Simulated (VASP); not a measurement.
The system is SrTe.

```
CELL_PARAMETERS angstrom
4.07897 0.00000 0.00000
0.00000 4.07897 0.00000
0.00000 0.00000 4.07897
ATOMIC_POSITIONS crystal
Sr 0.00000 0.00000 0.00000
Te 0.50000 0.50000 0.50000
```

Program: VASP 6.6.1. Alike in all runs: task single point; potentials or basis VASP PAW PBE potentials, release 64 (Sr_sv, Te); no spin polarisation; cell as given; k mesh 4 × 4 × 4; smearing gaussian 0.01 eV.

Q: Order these runs on this cell by their band gap on the k mesh, lowest first.
A. level PBE0; cutoff (eV) 400; grid for exact exchange (PRECFOCK) Normal; share of exact exchange 0.25
B. level PBE; cutoff (eV) 500
C. level HSE06; cutoff (eV) 400; grid for exact exchange (PRECFOCK) Normal; share of exact exchange 0.25; screening parameter 0.2079 1/Å
D. level r2SCAN; cutoff (eV) 550

A: B (0.43 eV), D (0.87 eV), C (1.08 eV), A (1.77 eV).

Caveats: the structure was generated, so it needn't be the stable form of SrTe; spin-orbit coupling is left out, which moves the levels of the heavy elements; semilocal functionals underestimate gaps, and a narrow one can read as zero (at least some runs).

A k mesh can miss the band edges.

Wall-clock times with 2 atoms in the input: PBE single point, 21 s; r2SCAN single point, 81 s; PBE0 single point, 8.6 min; HSE06 single point, 9.5 min. They ran on one MPI rank of Intel Xeon 8259CL. Launch command: `mpirun -np 1 vasp_std > vasp.out`. The times give a sense of scale, and aren't a controlled comparison. The hosts were shared with other jobs, which can slow a run.
